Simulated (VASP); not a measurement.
# Si3N4 (P31c) in VASP: notebook

Runs on Si3N4. Level: PBEsol. Tasks: single point.

Program: VASP 6.6.1. These are calculated values, not measurements. Logs are shortened: lines on timing, memory, paths and dates and some standing lists are left out, and cuts for length are marked.

### Step 1. The cell of the first run

It takes space group P31c (No. 159, trigonal). The conventional cell has a = 7.765 Å, b = 7.765 Å, c = 5.628 Å, α = 90.00°, β = 90.00°, γ = 120.00°. Si (site symmetry 1) has 4 N at 1.64 to 1.82 Å within 2.2 Å. Within 2.3 Å of Si (site symmetry 1) lie 4 N at 1.71 to 1.93 Å. N (site symmetry 3) has 3 Si at 1.72 Å within 2.3 Å. Within 2.3 Å of N (site symmetry 3) lie 3 Si at 1.74 Å. Within 2.2 Å of N (site symmetry 1) lie 3 Si at 1.64 to 1.82 Å. Within 2.3 Å of N (site symmetry 1) lie 3 Si at 1.71 to 1.93 Å.

### Step 2. Single point, PBEsol

INCAR reads:

```
SYSTEM = Si3N4
ALGO     = Normal         ! electronic algorithm
EDIFF    = 1E-6           ! SCF threshold, eV
ENCUT    = 600            ! plane-wave cutoff, eV
GGA      = PS             ! functional
GGA_COMPAT= .FALSE.      
ISIF     = 2              ! what is computed and relaxed
ISMEAR   = 0              ! smearing method
LASPH    = .TRUE.         ! aspherical terms in the spheres
LCHARG   = .FALSE.        ! write CHGCAR
LREAL    = .FALSE.        ! projectors in reciprocal space
LWAVE    = .FALSE.        ! write WAVECAR
NBANDS   = 84             ! bands
NELM     = 120            ! most SCF steps
PREC     = Accurate       ! precision mode
SIGMA    = 0.1            ! smearing width, eV
```

KPOINTS reads:

```
k-points
0
G
  3 3 4
  0 0 0
```

POSCAR reads:

```
Si3N4
1.0
    7.7650000000      0.0000000000      0.0000000000
   -3.8825000000      6.7246872604      0.0000000000
    0.0000000000      0.0000000000      5.6275000000
Si N
12 16
Direct
    0.5106000000      0.0815000000      0.1904000000
    0.9185000000      0.4291000000      0.1904000000
    0.5709000000      0.4894000000      0.1904000000
    0.0815000000      0.5106000000      0.6904000000
    0.4291000000      0.9185000000      0.6904000000
    0.4894000000      0.5709000000      0.6904000000
    0.1658000000      0.2520000000      0.9832000000
    0.7480000000      0.9138000000      0.9832000000
    0.0862000000      0.8342000000      0.9832000000
    0.2520000000      0.1658000000      0.4832000000
    0.9138000000      0.7480000000      0.4832000000
    0.8342000000      0.0862000000      0.4832000000
    0.0000000000      0.0000000000      0.9710000000
    0.0000000000      0.0000000000      0.4710000000
    0.3333333333      0.6666666667      0.6340000000
    0.6666666667      0.3333333333      0.1340000000
    0.3488000000      0.9617000000      0.9780000000
    0.0383000000      0.3871000000      0.9780000000
    0.6129000000      0.6512000000      0.9780000000
    0.9617000000      0.3488000000      0.4780000000
    0.3871000000      0.0383000000      0.4780000000
    0.6512000000      0.6129000000      0.4780000000
    0.3092000000      0.3546000000      0.2300000000
    0.6454000000      0.9546000000      0.2300000000
    0.0454000000      0.6908000000      0.2300000000
    0.3546000000      0.3092000000      0.7300000000
    0.9546000000      0.6454000000      0.7300000000
    0.6908000000      0.0454000000      0.7300000000
```

Potentials or basis: VASP PAW PBE potentials, release 64 (Si, N).

On the command line:

```sh
$ cat potpaw_PBE.64/Si/POTCAR potpaw_PBE.64/N/POTCAR > POTCAR
$ mpirun -np 1 vasp_std > vasp.out
```

OUTCAR:

```text
SYSTEM = Si3N4
   EDIFF = 1E-6
   ENCUT = 600
   GGA = PS
   ISIF = 2
   ISMEAR = 0
   LASPH = .TRUE.
   LREAL = .FALSE.
   NELM = 120
   PREC = Accurate

 ion  position               nearest neighbor table
   1  0.511  0.081  0.190-  17 1.64  16 1.74  24 1.77  21 1.82  10 2.91   2 2.96   3 2.96   8 2.98
                            12 2.99   5 3.02   5 3.02   9 3.09
   2  0.919  0.429  0.190-  18 1.64  16 1.74  25 1.77  20 1.82  12 2.91   3 2.96   1 2.96   9 2.98
                            11 2.99   4 3.02   4 3.02   7 3.09
   3  0.571  0.489  0.190-  19 1.64  16 1.74  23 1.77  22 1.82  11 2.91   2 2.96   1 2.96   7 2.98
                            10 2.99   6 3.02   6 3.02   8 3.09
   4  0.081  0.511  0.690-  20 1.64  15 1.74  27 1.77  18 1.82   7 2.91   6 2.96   5 2.96  11 2.98
                             9 2.99   2 3.02   2 3.02  12 3.09
   5  0.429  0.919  0.690-  21 1.64  15 1.74  28 1.77  17 1.82   9 2.91   6 2.96   4 2.96  12 2.98
                             8 2.99   1 3.02   1 3.02  10 3.09
   6  0.489  0.571  0.690-  22 1.64  15 1.74  26 1.77  19 1.82   8 2.91   4 2.96   5 2.96  10 2.98
                             7 2.99   3 3.02   3 3.02  11 3.09
   7  0.166  0.252  0.983-  23 1.71  13 1.72  18 1.77  26 1.93   4 2.91   3 2.98   8 2.98   9 2.98
                             6 2.99  10 3.04  10 3.04   2 3.09
   8  0.748  0.914  0.983-  24 1.71  13 1.72  19 1.77  28 1.93   6 2.91   1 2.98   9 2.98   7 2.98
                             5 2.99  12 3.04  12 3.04   3 3.09
   9  0.086  0.834  0.983-  25 1.71  13 1.72  17 1.77  27 1.93   5 2.91   2 2.98   8 2.98   7 2.98
                             4 2.99  11 3.04  11 3.04   1 3.09
  10  0.252  0.166  0.483-  26 1.71  14 1.72  21 1.77  23 1.93   1 2.91   6 2.98  12 2.98  11 2.98
                             3 2.99   7 3.04   7 3.04   5 3.09
  11  0.914  0.748  0.483-  27 1.71  14 1.72  22 1.77  25 1.93   3 2.91   4 2.98  12 2.98  10 2.98
                             2 2.99   9 3.04   9 3.04   6 3.09
  12  0.834  0.086  0.483-  28 1.71  14 1.72  20 1.77  24 1.93   2 2.91   5 2.98  10 2.98  11 2.98
                             1 2.99   8 3.04   8 3.04   4 3.09
  13  0.000  0.000  0.971-   8 1.72   9 1.72   7 1.72
  14  0.000  0.000  0.471-  12 1.72  10 1.72  11 1.72
  15  0.333  0.667  0.634-   5 1.74   4 1.74   6 1.74
  16  0.667  0.333  0.134-   2 1.74   1 1.74   3 1.74
  17  0.349  0.962  0.978-   1 1.64   9 1.77   5 1.82
  18  0.038  0.387  0.978-   2 1.64   7 1.77   4 1.82
[... 8 lines left out ...]
  27  0.955  0.645  0.730-  11 1.71   4 1.77   9 1.93
  28  0.691  0.045  0.730-  12 1.71   5 1.77   8 1.93

  LATTYP: Found a hexagonal cell.
 ALAT       =     7.7650000000
 C/A-ratio  =     0.7247263361

  Lattice vectors:

 A1 = (   7.7650000000,   0.0000000000,   0.0000000000)
 A2 = (  -3.8825000000,   6.7246872604,   0.0000000000)
 A3 = (   0.0000000000,   0.0000000000,   5.6275000000)

Analysis of symmetry for initial positions (statically):
=====================================================================
 Subroutine PRICEL returns:
 Original cell was already a primitive cell.

 Routine SETGRP: Setting up the symmetry group for a
 hexagonal supercell.

 Subroutine GETGRP returns: Found  6 space group operations
 (whereof  3 operations were pure point group operations)
 out of a pool of 24 trial point group operations.

The static configuration has the point symmetry C_3 .
 The point group associated with its full space group is C_3v.

Analysis of symmetry for dynamics (positions and initial velocities):
=====================================================================
 Subroutine PRICEL returns:
 Original cell was already a primitive cell.

 Routine SETGRP: Setting up the symmetry group for a
 hexagonal supercell.

 Subroutine GETGRP returns: Found  6 space group operations
 (whereof  3 operations were pure point group operations)
 out of a pool of 24 trial point group operations.

The dynamic configuration has the point symmetry C_3 .
 The point group associated with its full space group is C_3v.

 Subroutine INISYM returns: Found  6 space group operations
 (whereof  3 operations are pure point group operations),
 and found     1 'primitive' translations

----------------------------------------------------------------------------------------

                                     Primitive cell

  volume of cell :     293.8523

  direct lattice vectors                    reciprocal lattice vectors
     7.765000000  0.000000000  0.000000000     0.128783001  0.074352900  0.000000000
    -3.882500000  6.724687260  0.000000000     0.000000000  0.148705800  0.000000000
     0.000000000  0.000000000  5.627500000     0.000000000  0.000000000  0.177698801

  length of vectors
     7.765000000  7.765000000  5.627500000     0.148705800  0.148705800  0.177698801

  position of ions in fractional coordinates (direct lattice)
     0.510600000  0.081500000  0.190400000
     0.918500000  0.429100000  0.190400000
     0.570900000  0.489400000  0.190400000
     0.081500000  0.510600000  0.690400000
     0.429100000  0.918500000  0.690400000
     0.489400000  0.570900000  0.690400000
[... 20 lines left out ...]
     0.954600000  0.645400000  0.730000000
     0.690800000  0.045400000  0.730000000

  ion indices of the primitive-cell ions
   primitive index   ion index
                 1           1
                 2           2
                 3           3
                 4           4
                 5           5
                 6           6
[... 20 lines left out ...]
                27          27
                28          28

----------------------------------------------------------------------------------------

 KPOINTS: k-points

Automatic generation of k-mesh.
 Grid dimensions read from file:
 generate k-points for:    3    3    4

 Generating k-lattice:

  Cartesian coordinates                     Fractional coordinates (reciprocal lattice)
     0.042927667  0.024784300  0.000000000     0.333333333 -0.000000000  0.000000000
     0.000000000  0.049568600  0.000000000     0.000000000  0.333333333  0.000000000
     0.000000000  0.000000000  0.044424700     0.000000000  0.000000000  0.250000000

  Length of vectors
     0.049568600  0.049568600  0.044424700

  Shift w.r.t. Gamma in fractional coordinates (k-lattice)
     0.000000000  0.000000000  0.000000000

 Subroutine IBZKPT returns following result:
 ===========================================

 Found     10 irreducible k-points:

 Following reciprocal coordinates:
            Coordinates               Weight
  0.000000  0.000000  0.000000      1.000000
  0.333333  0.000000  0.000000      6.000000
  0.333333  0.333333  0.000000      2.000000
  0.000000  0.000000  0.250000      2.000000
  0.333333  0.000000  0.250000     12.000000
  0.333333  0.333333  0.250000      2.000000
 -0.333333 -0.333333  0.250000      2.000000
  0.000000  0.000000  0.500000      1.000000
  0.333333  0.000000  0.500000      6.000000
  0.333333  0.333333  0.500000      2.000000
   k-points           NKPTS =     10   k-points in BZ     NKDIM =     10   number of bands    NBANDS=     84
   number of dos      NEDOS =    301   number of ions     NIONS =     28
   total plane-waves  NPLWV = 196608
   dimension x,y,z NGX =    64 NGY =   64 NGZ =   48
   dimension x,y,z NGXF=   128 NGYF=  128 NGZF=   96
   ions per type =              12  16
   NGX,Y,Z   is equivalent  to a cutoff of  13.70, 13.70, 14.18 a.u.
   NGXF,Y,Z  is equivalent  to a cutoff of  27.40, 27.40, 28.36 a.u.
 SYSTEM =  Si3N4
   PREC   = accura    normal or accurate (medium, high low for compatibility)
   ISTART =      0    job   : 0-new  1-cont  2-samecut
   ICHARG =      2    charge: 1-file 2-atom 10-const
   ISPIN  =      1    spin polarized calculation?
   LNONCOLLINEAR =      F non collinear calculations
   LSORBIT =      F    spin-orbit coupling
   LASPH  =      T    aspherical Exc in radial PAW
   ENCUT  =  600.0 eV  44.10 Ry    6.64 a.u.  15.51 15.51 11.24*2*pi/ulx,y,z
   NELM   =    120;   NELMIN=  2; NELMDL= -5     # of ELM steps
   EDIFF  = 0.1E-05   stopping-criterion for ELM
   LREAL  =      F    real-space projection
   EDIFFG = 0.1E-04   stopping-criterion for IOM
   NSW    =      0    number of steps for IOM
   IBRION =     -1    ionic relax: 0-MD 1-quasi-New 2-CG
   NFREE  =      0    steps in history (QN), initial steepest desc. (CG)
   ISIF   =      2    stress and relaxation
   ISYM   =      2    0-nonsym 1-usesym 2-fastsym
   POTIM  = 0.5000    time-step for ionic-motion
   TEBEG  =    0.0;   TEEND  =   0.0 temperature during run
   PSTRESS=    0.0 pullay stress
   NELECT =     128.0000    total number of electrons
   NUPDOWN=      -1.0000    fix difference up-down
   EMIN   =  10.00;   EMAX   =-10.00  energy-range for DOS
   EFERMI =   0.00;   METHOD = LEGACY
   ISMEAR =     0;   SIGMA  =   0.10  broadening in eV -4-tet -1-fermi 0-gaus
   EFERMI_NEDOS =   21; number of points for ismear=-14 and -15
   IALGO  =     38    algorithm
   IMIX   =      4    mixing-type and parameters
     AMIX     =   0.40;   BMIX     =  1.00
     AMIX_MAG =   1.60;   BMIX_MAG =  1.00
  volume/ion in A,a.u.               =      10.49        70.82
  Fermi-wavevector in a.u.,A,eV,Ry     =   1.240991  2.345132 20.953754  1.540058
  Thomas-Fermi vector in A             =   2.375408
   LORBIT       =      0    0 simple, 1 ext, 2 COOP (PROOUT), +10 PAW based schemes
   GGA     = PS    functional components
   LHFCALC =     F    Hartree Fock is set to
   AEXX    =    0.0000 exact exchange contribution
   IVDW    =     0    specifies the selected vdW correction
   LEPSILON=     F    determine dielectric tensor
   LRPA    =     F    only Hartree local field effects (RPA)
 non-spin polarized calculation
 Gauss-broadening in eV      SIGMA  =   0.10
  energy-cutoff  :      600.00
  volume of cell :      293.85
 maximum number of plane-waves:      9838
 NGX is ok and might be reduce to    64
   NGX = 31   NGY = 31   NGZ = 23

 number of electron     128.0000004 magnetization

 Free energy of the ion-electron system (eV)
  ---------------------------------------------------
  ext. energy  EPLUGINS =         0.00000000
  ---------------------------------------------------
  free energy    TOTEN  =      -235.21276314 eV

  energy without entropy =     -235.21276314  energy(sigma->0) =     -235.21276314

 E-fermi :   6.6830     XC(G=0): -11.0495

 val. band max:        6.1930155114   @ k =   0.0000   0.0000   0.0000
 cond. band min:      10.2428743402   @ k =   0.0000   0.0000   0.0000
 fundamental gap:      4.0498588287
 Fermi energy:         6.6830000226

 k-point     1 :       0.0000    0.0000    0.0000
  band No.  band energies     occupation
      1     -11.5522      2.00000
      2      -9.9068      2.00000
      3      -9.8420      2.00000
      4      -9.8420      2.00000
      5      -9.5512      2.00000
      6      -9.3498      2.00000
[... 68 lines left out ...]
     75      12.1393      0.00000
     76      12.2662      0.00000
[... 709 lines left out ...]
     75      12.5038      0.00000
     76      12.5038      0.00000
 [bands above 76 left out]

------------------------ aborting loop because EDIFF is reached ----------------------------------------

  FORCE on cell =-STRESS in cart. coord.  units (eV):
  Direction    XX          YY          ZZ          XY          YZ          ZX
  --------------------------------------------------------------------------------------
  -------------------------------------------------------------------------------------
  Total       -4.9827144     -4.9827144      0.0153987      0.0000000     -0.0000000      0.0000000
  in kB      -27.1673652    -27.1673652      0.0839586      0.0000000     -0.0000000      0.0000000
  external PRESSURE =     -18.0835906 kB  Pullay stress =       0.0000000 kB

 VOLUME and BASIS-vectors are now :
 -----------------------------------------------------------------------------
  energy-cutoff  :      600.00
  volume of cell :      293.85
      direct lattice vectors                 reciprocal lattice vectors
     7.765000000  0.000000000  0.000000000     0.128783001  0.074352900  0.000000000
    -3.882500000  6.724687260  0.000000000     0.000000000  0.148705800  0.000000000
     0.000000000  0.000000000  5.627500000     0.000000000  0.000000000  0.177698801

 POSITION                                       TOTAL-FORCE (eV/Angst)
 -----------------------------------------------------------------------------------
      3.64839      0.54806      1.07148         1.176273     -0.579617      2.190113
      5.46617      2.88556      1.07148        -0.086174      1.308491      2.190113
      2.53294      3.29106      1.07148        -1.090099     -0.728874      2.190113
     -1.34956      3.43363      3.88523        -1.090099      0.728874      2.190113
     -0.23411      6.17663      3.88523         1.176273      0.579617      2.190113
      1.58367      3.83912      3.88523        -0.086174     -1.308491      2.190113
[... 20 lines left out ...]
      4.90670      4.34011      4.10807         2.526313      2.842439      2.106905
      5.18780      0.30530      4.10807         1.198468     -3.609071      2.106905
 -----------------------------------------------------------------------------------
    total drift:                               -0.000001     -0.000001     -0.000643

  FREE ENERGIE OF THE ION-ELECTRON SYSTEM (eV)
  ---------------------------------------------------
  free  energy   TOTEN  =      -235.2127631449 eV

  energy  without entropy=     -235.2127631449  energy(sigma->0) =     -235.21276314
```

Wall time 9.8 min (1 thread of Intel Xeon Platinum 8259CL at 2.50GHz (Skylake/Cascade Lake), shared host); peak memory 0.56 GiB.

What came out:

```
Free energy            : -235.2128 eV
Pressure               : -1.8 GPa
Largest force          : 4.399 eV/Å
Band gap on the k mesh : 4.05 eV
```

Forces on the atoms (eV/Å):
```
Si   1.176 -0.580  2.190
Si  -0.086  1.308  2.190
Si  -1.090 -0.729  2.190
Si  -1.090  0.729  2.190
Si   1.176  0.580  2.190
Si  -0.086 -1.308  2.190
Si   0.793  1.538 -1.069
Si  -1.728 -0.082 -1.069
Si   0.935 -1.456 -1.069
Si   0.935  1.456 -1.069
Si   0.793 -1.538 -1.069
Si  -1.728  0.082 -1.069
N    0.000  0.000  0.338
N    0.000  0.000  0.338
N    0.000  0.000  0.914
N    0.000  0.000  0.914
N   -1.810 -1.671 -3.645
N    2.352 -0.732 -3.645
N   -0.542  2.403 -3.645
N   -0.542 -2.403 -3.645
N   -1.810  1.671 -3.645
N    2.352  0.732 -3.645
N    2.526 -2.842  2.107
N    1.198  3.609  2.107
N   -3.725 -0.767  2.107
N   -3.725  0.767  2.107
N    2.526  2.842  2.107
N    1.198 -3.609  2.107
```

Caveat: the PAW data sets were made with another functional, which shifts forces and pressure a little; an odd mesh through Γ misses points on the zone boundary, where band edges can lie.

### Step 3. Single point, PBEsol

This run uses another cell than the first one, of 10.52 Å³/atom.

INCAR reads:

```
PREC = Accurate
ENCUT = 600
EDIFF = 1E-6
ISMEAR = 0
SIGMA = 0.1
LREAL = False
LASPH = True
NELM = 120
ALGO = Normal
ISIF = 2
LWAVE = False
LCHARG = False
GGA = PS
NBANDS = 84
GGA_COMPAT = False
```

KPOINTS reads:

```
regular mesh
0
Gamma
  3 3 4
```

POSCAR reads:

```
Si3N4
1.0
    7.7690183088      0.0000000000      0.0000000000
   -3.8845091544      6.7281672179      0.0000000000
    0.0000000000      0.0000000000      5.6347461167
Si N
12 16
Direct
    0.5116339500      0.0825017778      0.1928179245
    0.9174982222      0.4291321723      0.1928179245
    0.5708678277      0.4883660500      0.1928179245
    0.0825017778      0.5116339500      0.6928179245
    0.4291321723      0.9174982222      0.6928179245
    0.4883660500      0.5708678277      0.6928179245
    0.1676292503      0.2534901299      0.9855077025
    0.7465098701      0.9141391205      0.9855077025
    0.0858608795      0.8323707497      0.9855077025
    0.2534901299      0.1676292503      0.4855077025
    0.9141391205      0.7465098701      0.4855077025
    0.8323707497      0.0858608795      0.4855077025
    0.0000000000      0.0000000000      0.9863667637
    0.0000000000      0.0000000000      0.4863667637
    0.3333333333      0.6666666667      0.6363049810
    0.6666666667      0.3333333333      0.1363049810
    0.3442121096      0.9546803438      0.9655900181
    0.0453196562      0.3895317658      0.9655900181
    0.6104682342      0.6557878904      0.9655900181
    0.9546803438      0.3442121096      0.4655900181
    0.3895317658      0.0453196562      0.4655900181
    0.6557878904      0.6104682342      0.4655900181
    0.3191020440      0.3151527653      0.2317937733
    0.6848472347      1.0039492787      0.2317937733
   -0.0039492787      0.6808979560      0.2317937733
    0.3151527653      0.3191020440      0.7317937733
    1.0039492787      0.6848472347      0.7317937733
    0.6808979560     -0.0039492787      0.7317937733
```

Potentials or basis: VASP PAW PBE potentials, release 64 (Si, N).

On the command line:

```sh
$ cat potpaw_PBE.64/Si/POTCAR potpaw_PBE.64/N/POTCAR > POTCAR
$ mpirun -np 1 vasp_std > vasp.out
```

It took 9.9 min on 1 thread of Intel Xeon Platinum 8259CL at 2.50GHz (Skylake/Cascade Lake), shared host; peak memory 0.56 GiB.

The run converged. Its results:

```yaml
Free_energy: -240.7814 eV
Pressure: 0.2 GPa
Largest_force: 0.015 eV/Å
Band_gap_on_the_k_mesh: 4.55 eV (least direct gap 4.61 eV)
```

Forces in eV/Å, atoms in the order of the input:
```
Si   0.005 -0.014  0.002
Si   0.010  0.011  0.002
Si  -0.015  0.003  0.002
Si  -0.015 -0.003  0.002
Si   0.005  0.014  0.002
Si   0.010 -0.011  0.002
Si  -0.003 -0.013 -0.003
Si   0.013  0.004 -0.003
Si  -0.009  0.009 -0.003
Si  -0.009 -0.009 -0.003
Si  -0.003  0.013 -0.003
Si   0.013 -0.004 -0.003
N    0.000  0.000 -0.001
N    0.000  0.000 -0.001
N    0.000  0.000 -0.008
N    0.000  0.000 -0.008
N   -0.003  0.004 -0.001
N   -0.002 -0.004 -0.001
N    0.004  0.000 -0.001
N    0.004  0.000 -0.001
N   -0.003 -0.004 -0.001
N   -0.002  0.004 -0.001
N    0.001  0.004  0.005
N   -0.004 -0.001  0.005
N    0.003 -0.003  0.005
N    0.003  0.003  0.005
N    0.001 -0.004  0.005
N   -0.004  0.001  0.005
```

Stress tensor (GPa, compression positive):
```
0.25 0.00 0.00
0.00 0.25 0.00
0.00 0.00 0.06
```

Levels at points of the mesh, in eV from the valence-band top:
```tsv
k point	band 62	band 63	band 64	band 65	band 66	band 67
(0.00, 0.00, 0.00)	-0.70	-0.39	-0.06	4.55	4.55	4.86
(0.00, 0.00, 0.50)	-1.00	-0.52	-0.52	5.88	5.88	5.88
```

Caveat: the PAW data sets were made with another functional, which shifts forces and pressure a little; an odd mesh through Γ misses points on the zone boundary, where band edges can lie.
